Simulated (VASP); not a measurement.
# MnHg (P4/mmm) in VASP: single point with PBE

Aim: the single point of MnHg with PBE.

Everything below comes from runs of VASP 6.6.1. Logs are shortened: lines on timing, memory, paths and dates and some standing lists are left out, and cuts for length are marked.

## (1) The cell of the first run

The structure is tetragonal, space group P4/mmm (No. 123). The conventional cell has a = 3.288 Å, b = 3.288 Å, c = 3.313 Å, α = 90.00°, β = 90.00°, γ = 90.00°. Mn (site symmetry 4/mmm) has 8 Hg at 2.85 Å and 6 Mn at 3.29 to 3.31 Å within 3.8 Å. Within 3.8 Å of Hg (site symmetry 4/mmm) lie 8 Mn at 2.85 Å and 6 Hg at 3.29 to 3.31 Å.

## (2) Single point, PBE, collinear spin, antiferromagnetic start

INCAR reads:

```
SYSTEM = MnHg
PREC     = Accurate       ! precision mode
ENCUT    = 520            ! plane-wave cutoff, eV
EDIFF    = 1E-6           ! SCF threshold, eV
ISMEAR   = -1             ! smearing method
SIGMA    = 0.05           ! smearing width, eV
LREAL    = .False.        ! projectors in reciprocal space
LASPH    = .True.         ! aspherical terms in the spheres
NELM     = 150            ! most SCF steps
ALGO     = Normal         ! electronic algorithm
ISIF     = 2              ! what is computed and relaxed
LWAVE    = .False.        ! write WAVECAR
LCHARG   = .False.        ! write CHGCAR
ISPIN    = 2              ! spin polarisation
MAGMOM   = 4.5 -4.5 0 0   ! initial moments
LORBIT   = 11             ! projections on sites
LMAXMIX  = 4              ! l up to which the mixer works
GGA      = PE             ! functional
NBANDS   = 37             ! bands
```

KPOINTS reads:

```
Automatic mesh
0
Gamma
  4 8 8
  0 0 0
```

POSCAR reads:

```
MnHg
1.0
    6.5760000000      0.0000000000      0.0000000000
    0.0000000000      3.2880000000      0.0000000000
    0.0000000000      0.0000000000      3.3130000000
Mn Hg
2 2
Direct
    0.2500000000      0.5000000000      0.5000000000
    0.7500000000      0.5000000000      0.5000000000
    0.0000000000      0.0000000000      0.0000000000
    0.5000000000      0.0000000000      0.0000000000
```

Potentials or basis: VASP PAW PBE potentials, release 64 (Mn_pv, Hg).

Started as:

```
$ cat potpaw_PBE.64/Mn_pv/POTCAR potpaw_PBE.64/Hg/POTCAR > POTCAR
$ mpirun -np 1 vasp_std > vasp.out
```

OUTCAR:

```text
SYSTEM = MnHg
   PREC = Accurate
   ENCUT = 520
   EDIFF = 1E-6
   ISMEAR = -1
   LREAL = .False.
   LASPH = .True.
   NELM = 150
   ISIF = 2
   ISPIN = 2
   LORBIT = 11
   GGA = PE

 ion  position               nearest neighbor table
   1  0.250  0.500  0.500-   3 2.85   4 2.85   3 2.85   4 2.85   3 2.85   4 2.85   3 2.85   4 2.85

   2  0.750  0.500  0.500-   3 2.85   4 2.85   3 2.85   4 2.85   3 2.85   4 2.85   3 2.85   4 2.85

   3  0.000  0.000  0.000-   1 2.85   2 2.85   1 2.85   2 2.85   1 2.85   2 2.85   1 2.85   2 2.85
                             4 3.29   4 3.29
   4  0.500  0.000  0.000-   1 2.85   2 2.85   1 2.85   2 2.85   1 2.85   2 2.85   1 2.85   2 2.85
                             3 3.29   3 3.29

  LATTYP: Found a simple orthorhombic cell.
 ALAT       =     3.2880000000
 B/A-ratio  =     1.0076034063
 C/A-ratio  =     2.0000000000

  Lattice vectors:

 A1 = (   0.0000000000,   3.2880000000,   0.0000000000)
 A2 = (   0.0000000000,   0.0000000000,   3.3130000000)
 A3 = (   6.5760000000,   0.0000000000,   0.0000000000)

Analysis of symmetry for initial positions (statically):
=====================================================================
 Subroutine PRICEL returns following result:

  LATTYP: Found a simple tetragonal cell.
 ALAT       =     3.2880000000
 C/A-ratio  =     1.0076034063

  Lattice vectors:

 A1 = (   3.2880000000,   0.0000000000,   0.0000000000)
 A2 = (   0.0000000000,   3.2880000000,   0.0000000000)
 A3 = (   0.0000000000,   0.0000000000,   3.3130000000)

   2 primitive cells build up your supercell.

 Routine SETGRP: Setting up the symmetry group for a
 simple orthorhombic supercell.

 Subroutine GETGRP returns: Found  8 space group operations
 (whereof  8 operations were pure point group operations)
 out of a pool of  8 trial point group operations.

The static configuration has the point symmetry D_2h.

Analysis of symmetry for dynamics (positions and initial velocities):
=====================================================================
 Subroutine PRICEL returns following result:

  LATTYP: Found a simple tetragonal cell.
 ALAT       =     3.2880000000
 C/A-ratio  =     1.0076034063

  Lattice vectors:

 A1 = (   3.2880000000,   0.0000000000,   0.0000000000)
 A2 = (   0.0000000000,   3.2880000000,   0.0000000000)
 A3 = (   0.0000000000,   0.0000000000,   3.3130000000)

   2 primitive cells build up your supercell.

 Routine SETGRP: Setting up the symmetry group for a
 simple orthorhombic supercell.

 Subroutine GETGRP returns: Found  8 space group operations
 (whereof  8 operations were pure point group operations)
 out of a pool of  8 trial point group operations.

The dynamic configuration has the point symmetry D_2h.

Analysis of structural, dynamic, and magnetic symmetry:
=====================================================================
 Subroutine PRICEL returns following result:

  LATTYP: Found a simple tetragonal cell.
 ALAT       =     3.2880000000
 C/A-ratio  =     1.0076034063

  Lattice vectors:

 A1 = (   3.2880000000,   0.0000000000,   0.0000000000)
 A2 = (   0.0000000000,   3.2880000000,   0.0000000000)
 A3 = (   0.0000000000,   0.0000000000,   3.3130000000)

   2 primitive cells build up your supercell.

 Routine SETGRP: Setting up the symmetry group for a
 simple orthorhombic supercell.

 Subroutine GETGRP returns: Found  8 space group operations
 (whereof  8 operations were pure point group operations)
 out of a pool of  8 trial point group operations.

The overall configuration has the point symmetry D_2h.

 Subroutine INISYM returns: Found  8 space group operations
 (whereof  8 operations are pure point group operations),
 and found     2 'primitive' translations

----------------------------------------------------------------------------------------

                                     Primitive cell

  volume of cell :      35.8167

  direct lattice vectors                    reciprocal lattice vectors
     3.288000000  0.000000000  0.000000000     0.304136253  0.000000000  0.000000000
     0.000000000  3.288000000  0.000000000     0.000000000  0.304136253  0.000000000
     0.000000000  0.000000000  3.313000000     0.000000000  0.000000000  0.301841232

  length of vectors
     3.288000000  3.288000000  3.313000000     0.304136253  0.304136253  0.301841232

  position of ions in fractional coordinates (direct lattice)
     0.500000000  0.500000000  0.500000000
     0.000000000  0.000000000  0.000000000

  ion indices of the primitive-cell ions
   primitive index   ion index
                 1           1
                 2           3

----------------------------------------------------------------------------------------

 KPOINTS: Automatic mesh

Automatic generation of k-mesh.
 Grid dimensions read from file:
 generate k-points for:    4    8    8

 Generating k-lattice:

  Cartesian coordinates                     Fractional coordinates (reciprocal lattice)
     0.038017032  0.000000000  0.000000000     0.250000000  0.000000000  0.000000000
     0.000000000  0.038017032  0.000000000     0.000000000  0.125000000  0.000000000
     0.000000000  0.000000000  0.037730154     0.000000000  0.000000000  0.125000000

  Length of vectors
     0.038017032  0.038017032  0.037730154

  Shift w.r.t. Gamma in fractional coordinates (k-lattice)
     0.000000000  0.000000000  0.000000000

 Subroutine IBZKPT returns following result:
 ===========================================

 Found     75 irreducible k-points:

 Following reciprocal coordinates:
            Coordinates               Weight
  0.000000  0.000000  0.000000      1.000000
  0.250000  0.000000  0.000000      2.000000
  0.500000  0.000000  0.000000      1.000000
  0.000000  0.125000  0.000000      2.000000
  0.250000  0.125000  0.000000      4.000000
  0.500000  0.125000  0.000000      2.000000
[... 16 lines left out ...]
  0.250000  0.250000  0.125000      8.000000
  0.500000  0.250000  0.125000      4.000000
 [... further k-points ...]
   k-points           NKPTS =     75   k-points in BZ     NKDIM =     75   number of bands    NBANDS=     37
   number of dos      NEDOS =    301   number of ions     NIONS =      4
   total plane-waves  NPLWV =  33600
   dimension x,y,z NGX =    50 NGY =   24 NGZ =   28
   dimension x,y,z NGXF=   100 NGYF=   48 NGZF=   56
   ions per type =               2   2
   NGX,Y,Z   is equivalent  to a cutoff of  12.64, 12.13, 14.05 a.u.
   NGXF,Y,Z  is equivalent  to a cutoff of  25.28, 24.27, 28.10 a.u.
 SYSTEM =  MnHg
   PREC   = accura    normal or accurate (medium, high low for compatibility)
   ISTART =      0    job   : 0-new  1-cont  2-samecut
   ICHARG =      2    charge: 1-file 2-atom 10-const
   ISPIN  =      2    spin polarized calculation?
   LNONCOLLINEAR =      F non collinear calculations
   LSORBIT =      F    spin-orbit coupling
   LASPH  =      T    aspherical Exc in radial PAW
   ENCUT  =  520.0 eV  38.22 Ry    6.18 a.u.  12.23  6.11  6.16*2*pi/ulx,y,z
   NELM   =    150;   NELMIN=  2; NELMDL= -5     # of ELM steps
   EDIFF  = 0.1E-05   stopping-criterion for ELM
   LREAL  =      F    real-space projection
   EDIFFG = 0.1E-04   stopping-criterion for IOM
   NSW    =      0    number of steps for IOM
   IBRION =     -1    ionic relax: 0-MD 1-quasi-New 2-CG
   NFREE  =      0    steps in history (QN), initial steepest desc. (CG)
   ISIF   =      2    stress and relaxation
   ISYM   =      2    0-nonsym 1-usesym 2-fastsym
   POTIM  = 0.5000    time-step for ionic-motion
   TEBEG  =    0.0;   TEEND  =   0.0 temperature during run
   PSTRESS=    0.0 pullay stress
   NELECT =      50.0000    total number of electrons
   NUPDOWN=      -1.0000    fix difference up-down
   EMIN   =  10.00;   EMAX   =-10.00  energy-range for DOS
   EFERMI =   0.00;   METHOD = LEGACY
   ISMEAR =    -1;   SIGMA  =   0.05  broadening in eV -4-tet -1-fermi 0-gaus
   EFERMI_NEDOS =   21; number of points for ismear=-14 and -15
   IALGO  =     38    algorithm
   IMIX   =      4    mixing-type and parameters
     AMIX     =   0.40;   BMIX     =  1.00
     AMIX_MAG =   1.60;   BMIX_MAG =  1.00
  volume/ion in A,a.u.               =      17.91       120.85
  Fermi-wavevector in a.u.,A,eV,Ry     =   1.452200  2.744260 28.693127  2.108885
  Thomas-Fermi vector in A             =   2.569610
   LORBIT       =     11    0 simple, 1 ext, 2 COOP (PROOUT), +10 PAW based schemes
   GGA     = PE    functional components
   LHFCALC =     F    Hartree Fock is set to
   AEXX    =    0.0000 exact exchange contribution
   IVDW    =     0    specifies the selected vdW correction
   LEPSILON=     F    determine dielectric tensor
   LRPA    =     F    only Hartree local field effects (RPA)
 spin polarized calculation
  energy-cutoff  :      520.00
  volume of cell :       71.63
 maximum number of plane-waves:      1952
 NGX is ok and might be reduce to    50

 number of electron      50.0000001 magnetization      -0.0000000

 number of electron      50.0000001 magnetization       0.0000000

 Free energy of the ion-electron system (eV)
  ---------------------------------------------------
  ext. energy  EPLUGINS =         0.00000000
  ---------------------------------------------------
  free energy    TOTEN  =       -17.06603800 eV

  energy without entropy =      -17.03851279  energy(sigma->0) =      -17.05227540

 E-fermi :   5.7410     XC(G=0): -11.7746

 val. band max:        5.7342870068   @ k =   0.2500   0.3750   0.5000
 cond. band min:       5.7451255490   @ k =   0.0000   0.5000   0.5000
 fundamental gap:      0.0108385422
 Fermi energy:         5.7409788409

 spin component 1

 k-point     1 :       0.0000    0.0000    0.0000
  band No.  band energies     occupation
      1     -44.4620      1.00000
      2     -44.4594      1.00000
      3     -44.4537      1.00000
      4     -40.4949      1.00000
      5     -40.4771      1.00000
      6     -40.4724      1.00000
[... 29 lines left out ...]
     36      16.7582      0.00000
     37      17.0068      0.00000
[... 918 lines left out ...]
     36      16.1251      0.00000
     37      18.5361      0.00000

 [... further k-points ...]

 spin component 2

 k-point     1 :       0.0000    0.0000    0.0000
  band No.  band energies     occupation
      1     -44.4620      1.00000
      2     -44.4594      1.00000
      3     -44.4537      1.00000
      4     -40.4949      1.00000
      5     -40.4771      1.00000
      6     -40.4724      1.00000
[... 29 lines left out ...]
     36      16.7582      0.00000
     37      17.0068      0.00000
[... 918 lines left out ...]
     36      16.1251      0.00000
     37      18.5361      0.00000

 [... further k-points ...]

------------------------ aborting loop because EDIFF is reached ----------------------------------------

  FORCE on cell =-STRESS in cart. coord.  units (eV):
  Direction    XX          YY          ZZ          XY          YZ          ZX
  --------------------------------------------------------------------------------------
  -------------------------------------------------------------------------------------
  Total        0.8538227      0.7207311      0.6783942      0.0000000     -0.0000000      0.0000000
  in kB       19.0969164     16.1201397     15.1732162      0.0000000     -0.0000000      0.0000000
  external PRESSURE =      16.7967575 kB  Pullay stress =       0.0000000 kB

 VOLUME and BASIS-vectors are now :
 -----------------------------------------------------------------------------
  energy-cutoff  :      520.00
  volume of cell :       71.63
      direct lattice vectors                 reciprocal lattice vectors
     6.576000000  0.000000000  0.000000000     0.152068127  0.000000000  0.000000000
     0.000000000  3.288000000  0.000000000     0.000000000  0.304136253  0.000000000
     0.000000000  0.000000000  3.313000000     0.000000000  0.000000000  0.301841232

 POSITION                                       TOTAL-FORCE (eV/Angst)
 -----------------------------------------------------------------------------------
      1.64400      1.64400      1.65650         0.000000     -0.000000     -0.000000
      4.93200      1.64400      1.65650         0.000000     -0.000000     -0.000000
      0.00000      0.00000      0.00000        -0.000000     -0.000000     -0.000000
      3.28800      0.00000      0.00000        -0.000000      0.000000      0.000000
 -----------------------------------------------------------------------------------
    total drift:                                0.000000      0.000000     -0.000000

  FREE ENERGIE OF THE ION-ELECTRON SYSTEM (eV)
  ---------------------------------------------------
  free  energy   TOTEN  =       -17.0660380010 eV

  energy  without entropy=      -17.0385127914  energy(sigma->0) =      -17.05227540

 total charge

# of ion       s       p       d       tot
------------------------------------------
    1        0.254   6.179   4.987  11.419
    2        0.254   6.179   4.987  11.419
    3        0.830   0.520   9.252  10.602
    4        0.830   0.520   9.252  10.602
--------------------------------------------------
tot          2.168  13.398  28.477  44.043

 magnetization (x)

# of ion       s       p       d       tot
------------------------------------------
    1        0.037   0.031   3.712   3.780
    2       -0.037  -0.031  -3.712  -3.780
    3        0.000   0.000   0.000   0.000
    4        0.000   0.000   0.000   0.000
--------------------------------------------------
tot          0.000   0.000   0.000   0.000
```

It took 3.4 min on 1 thread of Intel Xeon Platinum 8488C (Sapphire Rapids), shared host; peak memory 0.4 GiB.

What came out:

```
Free energy                                           : -17.0660 eV
Pressure                                              : 1.7 GPa
Band gap on the k mesh                                : zero (filled and empty bands overlap)
Net moment                                            : 0.00 μB per cell
Site moments                                          : Mn +3.78, -3.78; Hg +0.00 μB
Valence electrons inside the program's atomic spheres : Mn 11.42; Hg 10.60
```

Stress tensor (GPa, compression positive):
```
1.91 0.00 0.00
0.00 1.61 0.00
0.00 0.00 1.52
```

Levels at points of the mesh, in eV from the Fermi level:
Spin up:
| k point | band 23 | band 24 | band 25 | band 26 | band 27 | band 28 |
| --- | --- | --- | --- | --- | --- | --- |
| (0.00, 0.00, 0.00) | -2.37 | -2.23 | 0.04 | 0.91 | 0.93 | 1.22 |
| (0.50, 0.00, 0.00) | -2.22 | -0.72 | 0.03 | 0.74 | 0.75 | 0.78 |
| (0.00, 0.50, 0.00) | -1.84 | -1.61 | -1.61 | -1.49 | 0.28 | 0.83 |
| (0.50, 0.50, 0.00) | -2.38 | -2.22 | -1.49 | -0.02 | 0.26 | 0.81 |
| (0.00, 0.00, 0.50) | -1.88 | -1.66 | -1.64 | -1.51 | 0.24 | 0.86 |
| (0.50, 0.00, 0.50) | -2.39 | -2.21 | -1.54 | -0.04 | 0.23 | 0.84 |
| (0.00, 0.50, 0.50) | -1.66 | -1.65 | 0.00 | 0.01 | 0.40 | 1.07 |
| (0.50, 0.50, 0.50) | -1.69 | -1.68 | 0.50 | 1.00 | 1.00 | 1.02 |
Spin down:
```
           k point  band 22  band 23  band 24  band 25  band 26  band 27  band 28  band 29
(0.00, 0.00, 0.00)    -2.50    -2.37    -2.23     0.04     0.91     0.93     1.22     1.33
(0.50, 0.00, 0.00)    -2.49    -2.22    -0.72     0.03     0.74     0.75     0.78     1.33
(0.00, 0.50, 0.00)    -2.22    -1.84    -1.61    -1.61    -1.49     0.28     0.83     1.22
(0.50, 0.50, 0.00)    -2.47    -2.38    -2.22    -1.49    -0.02     0.26     0.81     1.22
(0.00, 0.00, 0.50)    -2.21    -1.88    -1.66    -1.64    -1.51     0.24     0.86     1.24
(0.50, 0.00, 0.50)    -2.45    -2.39    -2.21    -1.54    -0.04     0.23     0.84     1.24
(0.00, 0.50, 0.50)    -2.03    -1.66    -1.65     0.00     0.01     0.40     1.07     1.79
(0.50, 0.50, 0.50)    -2.03    -1.69    -1.68     0.50     1.00     1.00     1.02     1.79
```

Caveat: the antiferromagnetic order is the one typed at the start, and another may lie lower; spin-orbit coupling is left out, which moves the levels of the heavy elements.
